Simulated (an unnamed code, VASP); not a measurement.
# One calculation of C, two programs

File INCAR:

```
ALGO = Normal
EDIFF = 1E-6
ENCUT = 520
ISIF = 2
ISMEAR = 0
LASPH = True
LCHARG = False
LREAL = False
LWAVE = False
NBANDS = 26
NELM = 100
PREC = Accurate
SIGMA = 0.03
```

File KPOINTS:

```
k-points
0
Gamma
  15 15 3
```

File POSCAR:

```
C
1.0
   -1.2226660053     -2.1164534110      0.0000000000
    1.2226660053     -2.1164534110      0.0000000000
    0.6792588918     -1.6461304308     13.4515291704
C
8
Direct
    0.3194075448      0.2499631004      0.1250000000
    0.7916297670      0.5832964337      0.3750000000
    0.2638519893     -0.0833702330      0.6250000000
    0.7360742115      0.2499631004      0.8750000000
    0.6528146774      0.5833702330      0.1250000000
    0.1250368996     -0.0832964337      0.3750000000
    0.5972591219      0.2500368996      0.6250000000
    0.0694813441     -0.4166297670      0.8750000000
```

Input for the unnamed code:

```yaml
crystal:
  lattice:
    - [-1.2226660053, -2.116453411, 0.0]
    - [1.2226660053, -2.116453411, 0.0]
    - [0.6792588918, -1.6461304308, 13.4515291704]
  atoms:
    - { symbol: C, position: [0.3194075448, 0.2499631004, 0.125] }
    - { symbol: C, position: [0.791629767, 0.5832964337, 0.375] }
    - { symbol: C, position: [0.2638519893, -0.083370233, 0.625] }
    - { symbol: C, position: [0.7360742115, 0.2499631004, 0.875] }
    - { symbol: C, position: [0.6528146774, 0.583370233, 0.125] }
    - { symbol: C, position: [0.1250368996, -0.0832964337, 0.375] }
    - { symbol: C, position: [0.5972591219, 0.2500368996, 0.625] }
    - { symbol: C, position: [0.0694813441, -0.416629767, 0.875] }
basis:
  ecutwfc: 520.0
kpoints:
  mp_grid: { grid: [15, 15, 3] }
hamiltonian:
  xc: lda
  pseudopotentials: { kind: paw, paw: { folder: soft_1 } }
scf:
  occupations: { method: gaussian, width: 0.03 }
output:
  forces: true
  stress: true
  eigenvalues: true
  write_density: true
  write_potential: true
  elf: true
  volumetric_format: npy
```

Alike in both runs: task single point; functional LDA; k mesh 15 × 15 × 3; occupations gaussian, width 0.03 eV; no spin polarisation.

```csv
,VASP,unnamed code
version,VASP 6.6.1,unnamed code
potentials or method,"VASP PAW LDA potentials, release 64 (C)","scalar-relativistic, plane waves, PAW"
plane-wave cutoff (eV),520,520
valence electrons in the cell,32,32
```

```csv
,VASP,unnamed code,unnamed code less VASP
gap on the k mesh at the Fermi level (eV),0.07,0.07,0.000
least direct gap on the mesh (eV),0.07,0.07,0.000
pressure (GPa),0.9,0.0,-0.90
"traceless stress, the component that is largest in VASP (GPa)",-0.98,0.04,+1.021
rms of the force components (eV/Å),0.006,0.006,0.0000
```

The unnamed code warns that its potentials were made for another functional, while VASP's fit it. LDA's correlation is that of Perdew and Zunger in VASP and of Perdew and Wang (1992) in the unnamed code. Atom by atom the forces differ by 0.000 eV/Å (rms over components).

How long it took:

- unnamed code: 30 s of wall time on 4 threads of an Arm Neoverse N1, started by `dft run input.yaml --threads 4 --pin off --max-ram 8192MiB --backend cpu --events-out ev --progress --plain --runs-dir out`.

Each time is that of a single run on a host shared with other jobs, which can slow it. A time includes anything else that the run computed. The unnamed code was a development build.
